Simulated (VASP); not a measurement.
# Be2C (Fm-3m) in VASP: single point with r2SCAN

Aim: the single point of Be2C with r2SCAN.

Program: VASP 6.6.1. These are calculated values, not measurements. Logs are shortened: lines on timing, memory, paths and dates and some standing lists are left out, and cuts for length are marked.

## (1) The cell of the first run

The structure is cubic, space group Fm-3m (No. 225). Conventional cell: a = 4.330 Å, b = 4.330 Å, c = 4.330 Å, α = 90.00°, β = 90.00°, γ = 90.00°. Within 2.5 Å of Be (site symmetry -43m) lie 4 C at 1.87 Å and 6 Be at 2.17 Å. C (site symmetry m-3m) has 8 Be at 1.87 Å within 2.5 Å.

## (2) Single point, r2SCAN

POSCAR reads:

```
Be2C
1.0
    0.0000000000      2.1650000000      2.1650000000
    2.1650000000      0.0000000000      2.1650000000
    2.1650000000      2.1650000000      0.0000000000
Be C
2 1
Direct
    0.2500000000      0.2500000000      0.2500000000
    0.7500000000      0.7500000000      0.7500000000
    0.0000000000      0.0000000000      0.0000000000
```

INCAR.step1 reads:

```
PREC = Accurate
ENCUT = 660
ISMEAR = 0
SIGMA = 0.01
LREAL = F
LASPH = T
NELM = 120
NBANDS = 11
GGA = PE
ALGO = Normal
EDIFF = 1E-5
LWAVE = T
LCHARG = F
GGA_COMPAT = F
```

INCAR.step2 reads:

```
PREC = Accurate
ENCUT = 660
EDIFF = 1E-6
ISMEAR = 0
SIGMA = 0.01
LREAL = F
LASPH = T
NELM = 120
ALGO = Normal
ISIF = 2
LWAVE = F
LCHARG = T
METAGGA = R2SCAN
LMIXTAU = T
LELF = T
LVHAR = T
NBANDS = 11
ISTART = 1
GGA_COMPAT = F
```

KPOINTS reads:

```
regular mesh
0
Gamma
  6 6 6
```

Potentials or basis: VASP PAW PBE potentials, release 64 (Be, C).

Command:

```
cat potpaw_PBE.64/Be/POTCAR potpaw_PBE.64/C/POTCAR > POTCAR
cp INCAR.step1 INCAR
mpirun -np 1 vasp_std > vasp.out
cp INCAR.step2 INCAR
mpirun -np 1 vasp_std > vasp.out
```

OUTCAR:

```text
PREC = Accurate
   ENCUT = 660
   EDIFF = 1E-6
   ISMEAR = 0
   LREAL = F
   LASPH = T
   NELM = 120
   ISIF = 2
   METAGGA = R2SCAN
   ISTART = 1

 ion  position               nearest neighbor table
   1  0.250  0.250  0.250-   3 1.87   3 1.87   3 1.87   3 1.87   2 2.17   2 2.17   2 2.17   2 2.17
                             2 2.17   2 2.17
   2  0.750  0.750  0.750-   3 1.87   3 1.87   3 1.87   3 1.87   1 2.17   1 2.17   1 2.17   1 2.17
                             1 2.17   1 2.17
   3  0.000  0.000  0.000-   2 1.87   2 1.87   2 1.87   1 1.87   2 1.87   1 1.87   1 1.87   1 1.87

  LATTYP: Found a face centered cubic cell.
 ALAT       =     4.3300000000

  Lattice vectors:

 A1 = (   0.0000000000,   2.1650000000,   2.1650000000)
 A2 = (   2.1650000000,   0.0000000000,   2.1650000000)
 A3 = (   2.1650000000,   2.1650000000,   0.0000000000)

Analysis of symmetry for initial positions (statically):
=====================================================================
 Subroutine PRICEL returns:
 Original cell was already a primitive cell.

 Routine SETGRP: Setting up the symmetry group for a
 face centered cubic supercell.

 Subroutine GETGRP returns: Found 48 space group operations
 (whereof 48 operations were pure point group operations)
 out of a pool of 48 trial point group operations.

The static configuration has the point symmetry O_h .

Analysis of symmetry for dynamics (positions and initial velocities):
=====================================================================
 Subroutine PRICEL returns:
 Original cell was already a primitive cell.

 Routine SETGRP: Setting up the symmetry group for a
 face centered cubic supercell.

 Subroutine GETGRP returns: Found 48 space group operations
 (whereof 48 operations were pure point group operations)
 out of a pool of 48 trial point group operations.

The dynamic configuration has the point symmetry O_h .

 Subroutine INISYM returns: Found 48 space group operations
 (whereof 48 operations are pure point group operations),
 and found     1 'primitive' translations

----------------------------------------------------------------------------------------

                                     Primitive cell

  volume of cell :      20.2957

  direct lattice vectors                    reciprocal lattice vectors
     0.000000000  2.165000000  2.165000000    -0.230946882  0.230946882  0.230946882
     2.165000000  0.000000000  2.165000000     0.230946882 -0.230946882  0.230946882
     2.165000000  2.165000000  0.000000000     0.230946882  0.230946882 -0.230946882

[... 87 lines left out ...]
   NELECT =       8.0000    total number of electrons
   NUPDOWN=      -1.0000    fix difference up-down
   EMIN   =  10.00;   EMAX   =-10.00  energy-range for DOS
   EFERMI =   0.00;   METHOD = LEGACY
   ISMEAR =     0;   SIGMA  =   0.01  broadening in eV -4-tet -1-fermi 0-gaus
   EFERMI_NEDOS =   21; number of points for ismear=-14 and -15
   IALGO  =     38    algorithm
   IMIX   =      4    mixing-type and parameters
     AMIX     =   0.40;   BMIX     =  1.00
     AMIX_MAG =   1.60;   BMIX_MAG =  1.00
  volume/ion in A,a.u.               =       6.77        45.65
  Fermi-wavevector in a.u.,A,eV,Ry     =   1.200338  2.268310 19.603432  1.440812
  Thomas-Fermi vector in A             =   2.336177
   LORBIT       =      0    0 simple, 1 ext, 2 COOP (PROOUT), +10 PAW based schemes
   METAGGA = R2SCAN    functional components
   LHFCALC =     F    Hartree Fock is set to
   AEXX    =    0.0000 exact exchange contribution
   IVDW    =     0    specifies the selected vdW correction
   LEPSILON=     F    determine dielectric tensor
   LRPA    =     F    only Hartree local field effects (RPA)
 non-spin polarized calculation
 Gauss-broadening in eV      SIGMA  =   0.01
  energy-cutoff  :      660.00
  volume of cell :       20.30
 maximum number of plane-waves:       797
 NGX is ok and might be reduce to    28

 number of electron       8.0000000 magnetization

 Free energy of the ion-electron system (eV)
  ---------------------------------------------------
  ext. energy  EPLUGINS =         0.00000000
  ---------------------------------------------------
  free energy    TOTEN  =       -19.47043341 eV

  energy without entropy =      -19.47043341  energy(sigma->0) =      -19.47043341

 E-fermi :   7.7767     XC(G=0): -12.0193

 val. band max:        7.7124374454   @ k =   0.0000   0.0000   0.0000
 cond. band min:       9.2337012351   @ k =   0.5000   0.5000   0.0000
 fundamental gap:      1.5212637897
 Fermi energy:         7.7767089638

 k-point     1 :       0.0000    0.0000    0.0000
  band No.  band energies     occupation
      1      -8.2199      2.00000
      2       7.7124      2.00000
      3       7.7124      2.00000
      4       7.7124      2.00000
      5      12.3256      0.00000
      6      12.3256      0.00000
      7      12.3256      0.00000
      8      15.1019      0.00000
      9      22.0860      0.00000
     10      22.0860      0.00000
     11      22.0860      0.00000
[... 197 lines left out ...]
 k-point    16 :      -0.3333    0.5000    0.1667
  band No.  band energies     occupation
      1      -4.2278      2.00000
      2       1.0272      2.00000
      3       1.6228      2.00000
      4       2.1054      2.00000
      5      12.2020      0.00000
      6      15.8374      0.00000
      7      18.5005      0.00000
      8      20.5216      0.00000
      9      22.6755      0.00000
     10      24.0507      0.00000
     11      25.7899      0.00000

------------------------ aborting loop because EDIFF is reached ----------------------------------------

  FORCE on cell =-STRESS in cart. coord.  units (eV):
  Direction    XX          YY          ZZ          XY          YZ          ZX
  --------------------------------------------------------------------------------------
  -------------------------------------------------------------------------------------
  Total       -0.0650542     -0.0650542     -0.0650542      0.0000000      0.0000000      0.0000000
  in kB       -5.1354975     -5.1354975     -5.1354975      0.0000000      0.0000000      0.0000000
  external PRESSURE =      -5.1354975 kB  Pullay stress =       0.0000000 kB

 VOLUME and BASIS-vectors are now :
 -----------------------------------------------------------------------------
  energy-cutoff  :      660.00
  volume of cell :       20.30
      direct lattice vectors                 reciprocal lattice vectors
     0.000000000  2.165000000  2.165000000    -0.230946882  0.230946882  0.230946882
     2.165000000  0.000000000  2.165000000     0.230946882 -0.230946882  0.230946882
     2.165000000  2.165000000  0.000000000     0.230946882  0.230946882 -0.230946882

 POSITION                                       TOTAL-FORCE (eV/Angst)
 -----------------------------------------------------------------------------------
      1.08250      1.08250      1.08250        -0.000000     -0.000000     -0.000000
      3.24750      3.24750      3.24750         0.000000      0.000000      0.000000
      0.00000      0.00000      0.00000         0.000000      0.000000      0.000000
 -----------------------------------------------------------------------------------
    total drift:                               -0.000000     -0.000000      0.000000

  FREE ENERGIE OF THE ION-ELECTRON SYSTEM (eV)
  ---------------------------------------------------
  free  energy   TOTEN  =       -19.4704334073 eV

  energy  without entropy=      -19.4704334073  energy(sigma->0) =      -19.47043341
```

Wall time 25 s (1 thread of AMD EPYC 7R13 (Zen 3), shared host); peak memory 0.12 GiB.

What came out:

| Quantity | Value |
| --- | --- |
| Free energy | -19.4704 eV |
| Pressure | -0.5 GPa |
| Band gap on the k mesh | 1.52 eV (least direct gap 4.61 eV) |

Caveat: the PAW data sets were made with another functional, which shifts forces and pressure a little. A k mesh can miss the band edges.
